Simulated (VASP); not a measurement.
**Si: single point with LDA**

Crystal: Si.

```
Si
1.0
     0.00000    2.70092    2.70092
     2.70092    0.00000    2.70092
     2.70092    2.70092    0.00000
Si
2
Direct
  0.00000 0.00000 0.00000
  0.25000 0.25000 0.25000
```

| Quantity | Value |
| --- | --- |
| Program | VASP 6.6.1 |
| Task | single point |
| Functional | LDA |
| Potentials or basis | VASP PAW LDA potentials, release 64 (Si) |
| Cutoff | 500 eV |
| k mesh | 10 × 10 × 10 |
| Occupations | gaussian, width 0.02 eV |
| Spin | no spin polarisation |

```yaml
Pressure: 0.1 GPa
Band_gap_on_the_k_mesh: 0.45 eV (least direct gap 2.53 eV)
```

Levels at points of the mesh, in eV from the valence-band top:
```tsv
k point	band 2	band 3	band 4	band 5	band 6	band 7
(0.00, 0.00, 0.00)	0.00	0.00	0.00	2.53	2.53	2.53
(0.50, 0.00, 0.00)	-7.07	-1.21	-1.21	1.49	3.29	3.29
(0.50, 0.50, 0.00)	-7.87	-2.89	-2.89	0.57	0.57	10.11
```

Wall time 22 s on 1 thread of Intel Xeon 8259CL, on a shared host, peak memory 0.14 GiB.

A k mesh can miss the band edges.
